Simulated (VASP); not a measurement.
# SiC5 (Pm) in VASP: single point with PBE

Aim: the single point of SiC5 with PBE.

All numbers are computed with VASP 6.6.1; they aren't measurements. Logs are shortened: lines on timing, memory, paths and dates and some standing lists are left out, and cuts for length are marked.

**1. The cell of the first run**

The typed cell holds 6 atoms: a = 2.903 Å, b = 3.875 Å, c = 6.128 Å, α = 90.00°, β = 90.92°, γ = 90.00°.

The cell was generated, and may not be a known phase.

**2. Single point, PBE**

The input, INCAR:

```
SYSTEM = SiC5
PREC     = Accurate       ! precision mode
ENCUT    = 600            ! plane-wave cutoff, eV
EDIFF    = 1E-6           ! SCF threshold, eV
ISMEAR   = 0              ! smearing method
SIGMA    = 0.2            ! smearing width, eV
LREAL    = .False.        ! projectors in reciprocal space
LASPH    = .True.         ! aspherical terms in the spheres
NELM     = 120            ! most SCF steps
ALGO     = Normal         ! electronic algorithm
ISIF     = 2              ! what is computed and relaxed
LWAVE    = .False.        ! write WAVECAR
LCHARG   = .True.         ! write CHGCAR
GGA      = PE             ! functional
LELF     = .True.         ! ELF
LVHAR    = .True.       
NBANDS   = 21             ! bands
GGA_COMPAT= .False.
```

The input, KPOINTS:

```
regular mesh
0
Gamma
  5 3 3
  0 0 0
```

The input, POSCAR:

```
SiC5
1.0
    2.9021194709      0.0000000000      0.0580700174
    0.0000000000      3.8745424264      0.0000000000
   -0.2211605456      0.0000000000      6.1235442828
Si C
1 5
Direct
    0.6047050051      0.5000000000      0.6762623974
    0.6032129702      0.6676186706      0.1765469998
    0.6032129702      0.3323813294      0.1765469998
    1.1047460669      0.8301337464      0.6763444137
    1.1047460669      0.1698662536      0.6763444137
    0.6033147909      0.0000000000      0.1764720357
```

Potentials or basis: VASP PAW PBE potentials, release 64 (Si, C).

Started as:

```sh
$ cat potpaw_PBE.64/Si/POTCAR potpaw_PBE.64/C/POTCAR > POTCAR
$ mpirun -np 1 vasp_std > vasp.out
```

OUTCAR:

```text
SYSTEM = SiC5
   PREC = Accurate
   ENCUT = 600
   EDIFF = 1E-6
   ISMEAR = 0
   LREAL = .False.
   LASPH = .True.
   NELM = 120
   ISIF = 2
   GGA = PE

 ion  position               nearest neighbor table
   1  0.605  0.500  0.676-   4 1.93   5 1.93   4 1.93   5 1.93
   2  0.603  0.668  0.177-   6 1.29   3 1.30
   3  0.603  0.332  0.177-   6 1.29   2 1.30
   4  0.105  0.830  0.676-   5 1.32   1 1.93   1 1.93
   5  0.105  0.170  0.676-   4 1.32   1 1.93   1 1.93
   6  0.603  0.000  0.176-   2 1.29   3 1.29

  LATTYP: Found a simple monoclinic cell.
 ALAT       =     2.9027003893
 B/A-ratio  =     1.3348061828
 C/A-ratio  =     2.1109780287
 COS(beta)  =    -0.0160931920

  Lattice vectors:

 A1 = (   2.9021194709,   0.0000000000,   0.0580700174)
 A2 = (   0.0000000000,   3.8745424264,   0.0000000000)
 A3 = (  -0.2211605456,   0.0000000000,   6.1235442828)

Analysis of symmetry for initial positions (statically):
=====================================================================
 Subroutine PRICEL returns:
 Original cell was already a primitive cell.

 Routine SETGRP: Setting up the symmetry group for a
 simple monoclinic supercell.

 Subroutine GETGRP returns: Found  2 space group operations
 (whereof  2 operations were pure point group operations)
 out of a pool of  4 trial point group operations.

The static configuration has the point symmetry C_1h.

Analysis of symmetry for dynamics (positions and initial velocities):
=====================================================================
 Subroutine PRICEL returns:
 Original cell was already a primitive cell.

 Routine SETGRP: Setting up the symmetry group for a
 simple monoclinic supercell.

 Subroutine GETGRP returns: Found  2 space group operations
 (whereof  2 operations were pure point group operations)
 out of a pool of  4 trial point group operations.

The dynamic configuration has the point symmetry C_1h.

 Subroutine INISYM returns: Found  2 space group operations
 (whereof  2 operations are pure point group operations),
 and found     1 'primitive' translations

----------------------------------------------------------------------------------------

                                     Primitive cell

  volume of cell :      68.9052

  direct lattice vectors                    reciprocal lattice vectors
     2.902119471  0.000000000  0.058070017     0.344326917  0.000000000  0.012435858
     0.000000000  3.874542426  0.000000000     0.000000000  0.258094993  0.000000000
    -0.221160546  0.000000000  6.123544283    -0.003265277  0.000000000  0.163186188

  length of vectors
     2.902700389  3.874542426  6.127536746     0.344551413  0.258094993  0.163218853

  position of ions in fractional coordinates (direct lattice)
     0.604705005  0.500000000  0.676262397
     0.603212970  0.667618671  0.176547000
     0.603212970  0.332381329  0.176547000
     0.104746067  0.830133746  0.676344414
     0.104746067  0.169866254  0.676344414
     0.603314791  0.000000000  0.176472036

  ion indices of the primitive-cell ions
   primitive index   ion index
                 1           1
                 2           2
                 3           3
                 4           4
                 5           5
                 6           6

----------------------------------------------------------------------------------------

 KPOINTS: regular mesh

Automatic generation of k-mesh.
 Grid dimensions read from file:
 generate k-points for:    5    3    3

 Generating k-lattice:

  Cartesian coordinates                     Fractional coordinates (reciprocal lattice)
     0.068865383  0.000000000  0.002487172     0.200000000  0.000000000  0.000000000
     0.000000000  0.086031664  0.000000000     0.000000000  0.333333333  0.000000000
    -0.001088426  0.000000000  0.054395396     0.000000000  0.000000000  0.333333333

  Length of vectors
     0.068910283  0.086031664  0.054406284

  Shift w.r.t. Gamma in fractional coordinates (k-lattice)
     0.000000000  0.000000000  0.000000000

 Subroutine IBZKPT returns following result:
 ===========================================

 Found     16 irreducible k-points:

 Following reciprocal coordinates:
            Coordinates               Weight
  0.000000  0.000000  0.000000      1.000000
  0.200000  0.000000 -0.000000      2.000000
  0.400000  0.000000  0.000000      2.000000
  0.000000  0.333333  0.000000      2.000000
  0.200000  0.333333 -0.000000      4.000000
  0.400000  0.333333  0.000000      4.000000
[... 8 lines left out ...]
 -0.400000  0.333333  0.333333      4.000000
 -0.200000  0.333333  0.333333      4.000000
   k-points           NKPTS =     16   k-points in BZ     NKDIM =     16   number of bands    NBANDS=     21
   number of dos      NEDOS =    301   number of ions     NIONS =      6
   total plane-waves  NPLWV =  38400
   dimension x,y,z NGX =    24 NGY =   32 NGZ =   50
   dimension x,y,z NGXF=    48 NGYF=   64 NGZF=  100
   ions per type =               1   5
   NGX,Y,Z   is equivalent  to a cutoff of  13.75, 13.73, 13.57 a.u.
   NGXF,Y,Z  is equivalent  to a cutoff of  27.49, 27.46, 27.13 a.u.
 SYSTEM =  SiC5
   PREC   = accura    normal or accurate (medium, high low for compatibility)
   ISTART =      0    job   : 0-new  1-cont  2-samecut
   ICHARG =      2    charge: 1-file 2-atom 10-const
   ISPIN  =      1    spin polarized calculation?
   LNONCOLLINEAR =      F non collinear calculations
   LSORBIT =      F    spin-orbit coupling
   LASPH  =      T    aspherical Exc in radial PAW
   ENCUT  =  600.0 eV  44.10 Ry    6.64 a.u.   5.80  7.74 12.24*2*pi/ulx,y,z
   NELM   =    120;   NELMIN=  2; NELMDL= -5     # of ELM steps
   EDIFF  = 0.1E-05   stopping-criterion for ELM
   LREAL  =      F    real-space projection
[... 7 lines left out ...]
   TEBEG  =    0.0;   TEEND  =   0.0 temperature during run
   PSTRESS=    0.0 pullay stress
   NELECT =      24.0000    total number of electrons
   NUPDOWN=      -1.0000    fix difference up-down
   EMIN   =  10.00;   EMAX   =-10.00  energy-range for DOS
   EFERMI =   0.00;   METHOD = LEGACY
   ISMEAR =     0;   SIGMA  =   0.20  broadening in eV -4-tet -1-fermi 0-gaus
   EFERMI_NEDOS =   21; number of points for ismear=-14 and -15
   IALGO  =     38    algorithm
   IMIX   =      4    mixing-type and parameters
     AMIX     =   0.40;   BMIX     =  1.00
     AMIX_MAG =   1.60;   BMIX_MAG =  1.00
  volume/ion in A,a.u.               =      11.48        77.50
  Fermi-wavevector in a.u.,A,eV,Ry     =   1.151846  2.176674 18.051524  1.326750
  Thomas-Fermi vector in A             =   2.288501
   LORBIT       =      0    0 simple, 1 ext, 2 COOP (PROOUT), +10 PAW based schemes
   GGA     = PE    functional components
   LHFCALC =     F    Hartree Fock is set to
   AEXX    =    0.0000 exact exchange contribution
   IVDW    =     0    specifies the selected vdW correction
   LEPSILON=     F    determine dielectric tensor
   LRPA    =     F    only Hartree local field effects (RPA)
 non-spin polarized calculation
 Gauss-broadening in eV      SIGMA  =   0.20
  energy-cutoff  :      600.00
  volume of cell :       68.91
 maximum number of plane-waves:      2313
   NGX = 11   NGY = 15   NGZ = 25

 number of electron      23.9999999 magnetization

 Free energy of the ion-electron system (eV)
  ---------------------------------------------------
  ext. energy  EPLUGINS =         0.00000000
  ---------------------------------------------------
  free energy    TOTEN  =       -46.12912688 eV

  energy without entropy =      -46.11328392  energy(sigma->0) =      -46.12120540

 E-fermi :   3.8663     XC(G=0):  -9.8785

 val. band max:        3.4024028626   @ k =   0.0000   0.3333   0.3333
 cond. band min:       3.9403530506   @ k =   0.2000   0.3333   0.3333
 fundamental gap:      0.5379501880
 Fermi energy:         3.8663041479

 k-point     1 :       0.0000    0.0000    0.0000
  band No.  band energies     occupation
      1     -12.9292      2.00000
      2     -11.6928      2.00000
      3      -7.7559      2.00000
      4      -7.7376      2.00000
      5      -5.0610      2.00000
      6      -3.4985      2.00000
[... 13 lines left out ...]
     20      12.2141      0.00000
     21      13.4505      0.00000

 k-point     2 :       0.2000    0.0000   -0.0000
  band No.  band energies     occupation
      1     -12.6473      2.00000
      2     -11.2811      2.00000
      3      -7.6253      2.00000
      4      -7.6072      2.00000
      5      -4.8696      2.00000
      6      -3.0357      2.00000
[... 13 lines left out ...]
     20      13.4755      0.00000
     21      13.5479      0.00000

 k-point     3 :       0.4000    0.0000    0.0000
  band No.  band energies     occupation
      1     -12.1226      2.00000
      2     -10.3600      2.00000
      3      -7.4007      2.00000
      4      -7.3829      2.00000
      5      -4.9781      2.00000
      6      -3.4029      2.00000
[... 13 lines left out ...]
     20      12.6091      0.00000
     21      15.2370      0.00000
[... 265 lines left out ...]
 k-point    15 :      -0.4000    0.3333    0.3333
  band No.  band energies     occupation
      1     -11.5001      2.00000
      2      -9.8969      2.00000
      3      -9.7740      2.00000
      4      -6.1872      2.00000
      5      -5.3810      2.00000
      6      -3.6960      2.00000
[... 13 lines left out ...]
     20      13.2518      0.00000
     21      13.4596      0.00000

 k-point    16 :      -0.2000    0.3333    0.3333
  band No.  band energies     occupation
      1     -11.9596      2.00000
      2     -10.7086      2.00000
      3     -10.1352      2.00000
      4      -7.4936      2.00000
      5      -5.4768      2.00000
      6      -1.4764      2.00000
[... 13 lines left out ...]
     20      13.5284      0.00000
     21      13.9251      0.00000

------------------------ aborting loop because EDIFF is reached ----------------------------------------

  FORCE on cell =-STRESS in cart. coord.  units (eV):
  Direction    XX          YY          ZZ          XY          YZ          ZX
  --------------------------------------------------------------------------------------
  -------------------------------------------------------------------------------------
  Total       -0.1434982     -0.2589020      0.1593433      0.0000000      0.0000000      0.0408516
  in kB       -3.3366045     -6.0199619      3.7050329      0.0000000      0.0000000      0.9498774
  external PRESSURE =      -1.8838445 kB  Pullay stress =       0.0000000 kB

 VOLUME and BASIS-vectors are now :
 -----------------------------------------------------------------------------
  energy-cutoff  :      600.00
  volume of cell :       68.91
      direct lattice vectors                 reciprocal lattice vectors
     2.902119471  0.000000000  0.058070017     0.344326917  0.000000000  0.012435858
     0.000000000  3.874542426  0.000000000     0.000000000  0.258094993  0.000000000
    -0.221160546  0.000000000  6.123544283    -0.003265277  0.000000000  0.163186188

 POSITION                                       TOTAL-FORCE (eV/Angst)
 -----------------------------------------------------------------------------------
      1.60536      1.93727      4.17624         0.001118      0.000000      0.000974
      1.71155      2.58672      1.11612         0.001548     -0.003857     -0.000537
      1.71155      1.28783      1.11612         0.001548      0.003857     -0.000537
      0.15440      3.21639      4.14771        -0.001422     -0.049065     -0.000650
      0.15440      0.65815      4.14771        -0.001422      0.049065     -0.000650
      1.71186      0.00000      1.11567        -0.001370      0.000000      0.001401
 -----------------------------------------------------------------------------------
    total drift:                                0.000023      0.000000      0.000198

  FREE ENERGIE OF THE ION-ELECTRON SYSTEM (eV)
  ---------------------------------------------------
  free  energy   TOTEN  =       -46.1291268781 eV

  energy  without entropy=      -46.1132839209  energy(sigma->0) =      -46.12120540
```

Run time: 23 s. Hardware: 1 thread of Intel Xeon (Emerald Rapids), shared host; peak memory 0.18 GiB.

What came out:

```yaml
Free_energy: -46.1291 eV
Pressure: -0.2 GPa
Largest_force: 0.049 eV/Å
Band_gap_on_the_k_mesh: zero (bands 12 and 13 overlap by 4.17 eV)
```

Forces in eV/Å, atoms in the order of the input:
```
Si   0.001  0.000  0.001
C    0.002 -0.004 -0.001
C    0.002  0.004 -0.001
C   -0.001 -0.049 -0.001
C   -0.001  0.049 -0.001
C   -0.001  0.000  0.001
```

Caveat: the k points lie up to 0.54 Å⁻¹ apart, too coarse for converged energies and pressures of a metal.

The gap in the log of VASP goes by the Fermi energy; the results here count the filled bands.